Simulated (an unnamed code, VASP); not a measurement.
One calculation of Sr6MgAg, two programs

File INCAR:

```
PREC = Accurate
ENCUT = 600
EDIFF = 1E-6
ISMEAR = 0
SIGMA = 0.1
LREAL = False
LASPH = True
NELM = 80
ALGO = Normal
ISIF = 3
LWAVE = False
LCHARG = False
GGA = PE
IBRION = 2
NSW = 90
EDIFFG = -0.04
```

The input KPOINTS:

```
Automatic mesh
0
Gamma
  3 3 3
```

POSCAR

```
Sr6MgAg
1.0
    3.9886061300      2.3028228200      4.4297569200
   -3.9886061300      2.3028228200      4.4297569200
    0.0000000000     -4.6056456500      4.4297569200
Sr Mg Ag
6 1 1
Direct
    0.2045792100      0.7954207900      0.5000000000
    0.5000000000      0.2045792100      0.7954207900
    0.7954207900      0.5000000000      0.2045792100
    0.7954207900      0.2045792100      0.5000000000
    0.5000000000      0.7954207900      0.2045792100
    0.2045792100      0.5000000000      0.7954207900
    0.5000000000      0.5000000000      0.5000000000
    0.0000000000      0.0000000000      0.0000000000
```

Input for the unnamed code:

```yaml
crystal:
  lattice:
    - [3.98860613, 2.30282282, 4.42975692]
    - [-3.98860613, 2.30282282, 4.42975692]
    - [0.0, -4.60564565, 4.42975692]
  atoms:
    - { symbol: Sr, position: [0.20457921, 0.79542079, 0.5] }
    - { symbol: Sr, position: [0.5, 0.20457921, 0.79542079] }
    - { symbol: Sr, position: [0.79542079, 0.5, 0.20457921] }
    - { symbol: Sr, position: [0.79542079, 0.20457921, 0.5] }
    - { symbol: Sr, position: [0.5, 0.79542079, 0.20457921] }
    - { symbol: Sr, position: [0.20457921, 0.5, 0.79542079] }
    - { symbol: Mg, position: [0.5, 0.5, 0.5] }
    - { symbol: Ag, position: [0.0, 0.0, 0.0] }
basis:
  ecutwfc: 420
kpoints:
  mp_grid: { grid: [3, 3, 3] }
hamiltonian:
  xc: pbe
scf:
  occupations: { method: gaussian, width: 0.1 }
  lower_state_search: "off"
output:
  forces: true
  stress: true
  eigenvalues: true
relax:
  adjacent_minimum: "off"
  f_tol: 0.04
  max_steps: 70
  cell: { stress_tol: 0.4 }
```

Alike in both runs: task relaxation of cell and atoms; functional PBE; k mesh 3 × 3 × 3; occupations gaussian, width 0.1 eV; no spin polarisation.

|  | VASP | unnamed code |
| --- | --- | --- |
| version | VASP 6.6.1 | unnamed code |
| potentials or method | VASP PAW PBE potentials, release 64 (Sr_sv, Mg, Ag) | scalar-relativistic, plane waves, PAW |
| plane-wave cutoff (eV) | 600 | 420 |
| valence electrons in the cell | 73 | 89 |

The unnamed code gave:

```
gap on the k mesh at the Fermi level, each at its own relaxed structure (eV)  : none
relaxed volume (Å³/atom)                                                      : 47.96
relaxed length of the cell vector where the two differ most in proportion (Å) : 7.318
```

**Question.** What did VASP give for the same quantities?

**Answer.** gap on the k mesh at the Fermi level, each at its own relaxed structure (eV): none; relaxed volume (Å³/atom): 48.96; relaxed length of the cell vector where the two differ most in proportion (Å): 7.367.

A gap of «none» marks a metal or a gap that the smearing closes. VASP's potentials hold 73 valence electrons a cell and the unnamed code's 89, so a difference there can come from the potentials and not from the codes.

Noted on VASP's run: the volume moved by over 15 %.

Run times:

|  | unnamed code | VASP |
| --- | --- | --- |
| wall time | 23 s | not given |
| run on | 1 thread | 1 core |
| processor | AMD EPYC 9R45 (Zen 5) | Intel Xeon Platinum 8259CL (Skylake/Cascade Lake) |
| launch command | `dft run input.yaml --threads 1 --pin off --max-ram 2560MiB --backend cpu --events-out ev --progress --plain --runs-dir out` | `mpirun -np 1 vasp_std > vasp.out` |

Each run was timed once on a shared host, so it is rough. The unnamed code's time covers its whole relaxation, of 13 steps. The unnamed code was a development build.
